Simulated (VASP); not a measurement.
# Cu in VASP: notebook, part 2 of 2

VASP 6.6.1. The steps go on from the part before.

**3. Relaxation of the atoms, LDA**

Contents of INCAR:

```
PREC = Accurate
ENCUT = 520
EDIFF = 1E-6
ISMEAR = 0
SIGMA = 0.1
LREAL = F
LASPH = T
NELM = 80
ALGO = Normal
ISIF = 2
LWAVE = F
LCHARG = F
LDIPOL = T
IDIPOL = 3
DIPOL = 0.5 0.5 0.317
IBRION = 2
NSW = 36
EDIFFG = -0.025
LUSENCCL = F
```

Contents of KPOINTS:

```
Automatic mesh
0
Gamma
  6 6 1
```

Contents of POSCAR:

```
Cu
1.0
    4.9751540563      0.0000000000      0.0000000000
    0.0000000000      4.9751540563      0.0000000000
    0.0000000000      0.0000000000     18.9178854445
Cu
13
Selective dynamics
Direct
    0.2500000000      0.2500000000      0.2114401217  F F F
    0.2500000000      0.7500000000      0.2114401217  F F F
    0.7500000000      0.2500000000      0.2114401217  F F F
    0.7500000000      0.7500000000      0.2114401217  F F F
    0.0000000000      0.0000000000      0.3017752139  F F F
    0.0000000000      0.5000000000      0.3017752139  F F F
    0.5000000000      0.0000000000      0.3017752139  F F F
    0.5000000000      0.5000000000      0.3017752139  F F F
    0.2500000000      0.2500000000      0.3921096502  F F F
    0.2500000000      0.7500000000      0.3921096502  F F F
    0.7500000000      0.2500000000      0.3921096502  F F F
    0.7500000000      0.7500000000      0.3921096502  F F F
    0.3333333333      0.3333333333      0.5020585135  F F T
```

Potentials or basis: VASP PAW LDA potentials, release 64 (Cu).

Run with:

```sh
$ cat potpaw_LDA.64/Cu/POTCAR > POTCAR
$ mpirun -np 1 vasp_std > vasp.out
```

OUTCAR:

```text
PREC = Accurate
   ENCUT = 520
   EDIFF = 1E-6
   ISMEAR = 0
   LREAL = F
   LASPH = T
   NELM = 80
   ISIF = 2
   IBRION = 2
   NSW = 36
   EDIFFG = -0.025

 ion  position               nearest neighbor table
   1  0.250  0.250  0.211-   5 2.45   6 2.45   7 2.45   8 2.45   2 2.49   3 2.49   2 2.49   3 2.49

   2  0.250  0.750  0.211-   5 2.45   6 2.45   7 2.45   8 2.45   1 2.49   4 2.49   1 2.49   4 2.49

   3  0.750  0.250  0.211-   5 2.45   6 2.45   7 2.45   8 2.45   1 2.49   4 2.49   4 2.49   1 2.49
[... 15 lines left out ...]
  11  0.750  0.250  0.392-   5 2.45   6 2.45   7 2.45   8 2.45   9 2.49  12 2.49  12 2.49   9 2.49

  12  0.750  0.750  0.392-   5 2.45   6 2.45   7 2.45   8 2.45  10 2.49  11 2.49  11 2.49  10 2.49

  13  0.333  0.333  0.502-   9 2.16

  LATTYP: Found a simple tetragonal cell.
 ALAT       =     4.9751540563
 C/A-ratio  =     3.8024722914

  Lattice vectors:

 A1 = (   4.9751540563,   0.0000000000,   0.0000000000)
 A2 = (   0.0000000000,   4.9751540563,   0.0000000000)
 A3 = (   0.0000000000,   0.0000000000,  18.9178854445)

Analysis of symmetry for initial positions (statically):
=====================================================================
 Subroutine PRICEL returns:
 Original cell was already a primitive cell.

 Routine SETGRP: Setting up the symmetry group for a
 simple tetragonal supercell.

 Subroutine GETGRP returns: Found  2 space group operations
 (whereof  2 operations were pure point group operations)
 out of a pool of 16 trial point group operations.

The static configuration has the point symmetry C_1h.

Analysis of symmetry for dynamics (positions and initial velocities):
=====================================================================
 Subroutine PRICEL returns:
 Original cell was already a primitive cell.

 Routine SETGRP: Setting up the symmetry group for a
 simple tetragonal supercell.

 Subroutine GETGRP returns: Found  2 space group operations
 (whereof  2 operations were pure point group operations)
 out of a pool of 16 trial point group operations.

The dynamic configuration has the point symmetry C_1h.

Analysis of constrained symmetry for selective dynamics:
=====================================================================
 Subroutine PRICEL returns:
 Original cell was already a primitive cell.

 Routine SETGRP: Setting up the symmetry group for a
 simple tetragonal supercell.

 Subroutine GETGRP returns: Found  2 space group operations
 (whereof  2 operations were pure point group operations)
 out of a pool of 16 trial point group operations.

The constrained configuration has the point symmetry C_1h.

 Subroutine INISYM returns: Found  2 space group operations
 (whereof  2 operations are pure point group operations),
 and found     1 'primitive' translations

----------------------------------------------------------------------------------------

                                     Primitive cell

[... 82 lines left out ...]
   k-points           NKPTS =     13   k-points in BZ     NKDIM =     13   number of bands    NBANDS=     85
   number of dos      NEDOS =    301   number of ions     NIONS =     13
   total plane-waves  NPLWV = 230400
   dimension x,y,z NGX =    40 NGY =   40 NGZ =  144
   dimension x,y,z NGXF=    80 NGYF=   80 NGZF=  288
   ions per type =              13
   NGX,Y,Z   is equivalent  to a cutoff of  13.37, 13.37, 12.65 a.u.
   NGXF,Y,Z  is equivalent  to a cutoff of  26.73, 26.73, 25.31 a.u.
 SYSTEM =  unknown system
   PREC   = accura    normal or accurate (medium, high low for compatibility)
   ISTART =      0    job   : 0-new  1-cont  2-samecut
   ICHARG =      2    charge: 1-file 2-atom 10-const
   ISPIN  =      1    spin polarized calculation?
   LNONCOLLINEAR =      F non collinear calculations
   LSORBIT =      F    spin-orbit coupling
   LASPH  =      T    aspherical Exc in radial PAW
   ENCUT  =  520.0 eV  38.22 Ry    6.18 a.u.   9.25  9.25 35.17*2*pi/ulx,y,z
   NELM   =     80;   NELMIN=  2; NELMDL= -5     # of ELM steps
   EDIFF  = 0.1E-05   stopping-criterion for ELM
   LREAL  =      F    real-space projection
   EDIFFG = -.3E-01   stopping-criterion for IOM
   NSW    =     36    number of steps for IOM
   IBRION =      2    ionic relax: 0-MD 1-quasi-New 2-CG
   NFREE  =      1    steps in history (QN), initial steepest desc. (CG)
   ISIF   =      2    stress and relaxation
   ISYM   =      2    0-nonsym 1-usesym 2-fastsym
   POTIM  = 0.5000    time-step for ionic-motion
   TEBEG  =    0.0;   TEEND  =   0.0 temperature during run
   PSTRESS=    0.0 pullay stress
   NELECT =     143.0000    total number of electrons
   NUPDOWN=      -1.0000    fix difference up-down
   EMIN   =  10.00;   EMAX   =-10.00  energy-range for DOS
   EFERMI =   0.00;   METHOD = LEGACY
   ISMEAR =     0;   SIGMA  =   0.10  broadening in eV -4-tet -1-fermi 0-gaus
   EFERMI_NEDOS =   21; number of points for ismear=-14 and -15
   IALGO  =     38    algorithm
   IMIX   =      4    mixing-type and parameters
     AMIX     =   0.40;   BMIX     =  1.00
     AMIX_MAG =   1.60;   BMIX_MAG =  1.00
  volume/ion in A,a.u.               =      36.02       243.07
  Fermi-wavevector in a.u.,A,eV,Ry     =   1.102448  2.083325 16.536420  1.215393
  Thomas-Fermi vector in A             =   2.238891
   LORBIT       =      0    0 simple, 1 ext, 2 COOP (PROOUT), +10 PAW based schemes
   GGA     = CA    functional components
   LHFCALC =     F    Hartree Fock is set to
   AEXX    =    0.0000 exact exchange contribution
   IVDW    =     0    specifies the selected vdW correction
   LEPSILON=     F    determine dielectric tensor
   LRPA    =     F    only Hartree local field effects (RPA)
 conjugate gradient relaxation of ions
 non-spin polarized calculation
 Gauss-broadening in eV      SIGMA  =   0.10
  energy-cutoff  :      520.00
  volume of cell :      468.26
 maximum number of plane-waves:     12644
 NGX is ok and might be reduce to    40

--------------------------------------- Ionic step        1  -------------------------------------------

 number of electron     143.0000149 magnetization

 Free energy of the ion-electron system (eV)
  ---------------------------------------------------
  ext. energy  EPLUGINS =         0.00000000
  ---------------------------------------------------
  free energy    TOTEN  =       -53.28012200 eV

  energy without entropy =      -53.25679703  energy(sigma->0) =      -53.26845952

------------------------ aborting loop because EDIFF is reached ----------------------------------------

  FORCE on cell =-STRESS in cart. coord.  units (eV):
  Direction    XX          YY          ZZ          XY          YZ          ZX
  --------------------------------------------------------------------------------------
  -------------------------------------------------------------------------------------
  Total       -6.1954145     -6.1954145      1.2274247      0.1925122      0.8982952      0.8982952
  in kB      -21.1980199    -21.1980199      4.1997146      0.6586931      3.0735764      3.0735765
  external PRESSURE =     -12.7321084 kB  Pullay stress =       0.0000000 kB
[... 81 lines left out ...]
--------------------------------------- Ionic step        3  -------------------------------------------

 number of electron     143.0000149 magnetization

 dipolmoment           0.000000      0.000000     -0.083711 electrons x Angstroem

 Free energy of the ion-electron system (eV)
  ---------------------------------------------------
  ext. energy  EPLUGINS =         0.00000000
  ---------------------------------------------------
  free energy    TOTEN  =       -53.28085975 eV

  energy without entropy =      -53.25744570  energy(sigma->0) =      -53.26915272

 E-fermi :  -0.6391     XC(G=0):  -5.3314

 val. band max:       -0.6694603805   @ k =   0.1667   0.0000   0.0000
 cond. band min:      -0.5764724478   @ k =   0.1667   0.0000   0.0000
 fundamental gap:      0.0929879327
 Fermi energy:        -0.6390941685

 k-point     1 :       0.0000    0.0000    0.0000
  band No.  band energies     occupation
      1      -9.7118      2.00000
      2      -7.0540      2.00000
      3      -6.0720      2.00000
      4      -6.0689      2.00000
      5      -5.8739      2.00000
      6      -5.8248      2.00000
[... 1107 lines left out ...]
     82       4.4679      0.00000
     83       5.6421      0.00000
 [bands above 83 left out]

------------------------ aborting loop because EDIFF is reached ----------------------------------------

 vacuum level on the upper side and lower side of the slab       (xc-potential included)        -0.306         0.291

  FORCE on cell =-STRESS in cart. coord.  units (eV):
  Direction    XX          YY          ZZ          XY          YZ          ZX
  --------------------------------------------------------------------------------------
  -------------------------------------------------------------------------------------
  Total       -6.1619275     -6.1619275      1.5091019      0.2034673      0.9501737      0.9501738
  in kB      -21.0834417    -21.0834417      5.1634918      0.6961768      3.2510822      3.2510823
  external PRESSURE =     -12.3344639 kB  Pullay stress =       0.0000000 kB
[... 28 lines left out ...]
  FREE ENERGIE OF THE ION-ELECTRON SYSTEM (eV)
  ---------------------------------------------------
  free  energy   TOTEN  =       -53.2808597498 eV

  energy  without entropy=      -53.2574456954  energy(sigma->0) =      -53.26915272

 reached required accuracy - stopping structural energy minimisation

 vacuum level on the upper side and lower side of the slab         3.592         4.205
```

It took 1.9 min on 1 × NVIDIA H100 80GB with 1 thread of Intel Xeon 8481C, shared host; peak memory 1.5 GiB.

Results:

| Property | Result |
| --- | --- |
| Free energy | -53.2809 eV |
| Energy gained by relaxing | 0.1 meV/atom |
| Ionic steps | 3 |
| Band gap on the k mesh | zero (an odd number of electrons rules out a gap without spin polarisation) |

The path:
| step | energy change (eV) | largest force on free atoms (eV/Å) | pressure (GPa) |
| --- | --- | --- | --- |
| 1 | 0.0000 | 0.1181 | -1.27 |
| 2 | -0.0005 | 0.0642 | -1.25 |
| 3 | -0.0007 | 0.0017 | -1.23 |

Final structure:
```xyz
13
Lattice="4.9752 0.0000 0.0000 0.0000 4.9752 0.0000 0.0000 0.0000 18.9179" Properties=species:S:1:pos:R:3 pbc="T T T"
Cu    1.2438    1.2438    4.0000
Cu    1.2438    3.7314    4.0000
Cu    3.7314    1.2438    4.0000
Cu    3.7314    3.7314    4.0000
Cu    0.0000    0.0000    5.7089
Cu    0.0000    2.4876    5.7089
Cu    2.4876    0.0000    5.7089
Cu    2.4876    2.4876    5.7089
Cu    1.2438    1.2438    7.4179
Cu    1.2438    3.7314    7.4179
Cu    3.7314    1.2438    7.4179
Cu    3.7314    3.7314    7.4179
Cu    1.6584    1.6584    9.4854
```

The gap in the log of VASP goes by the Fermi energy; the results here count the filled bands.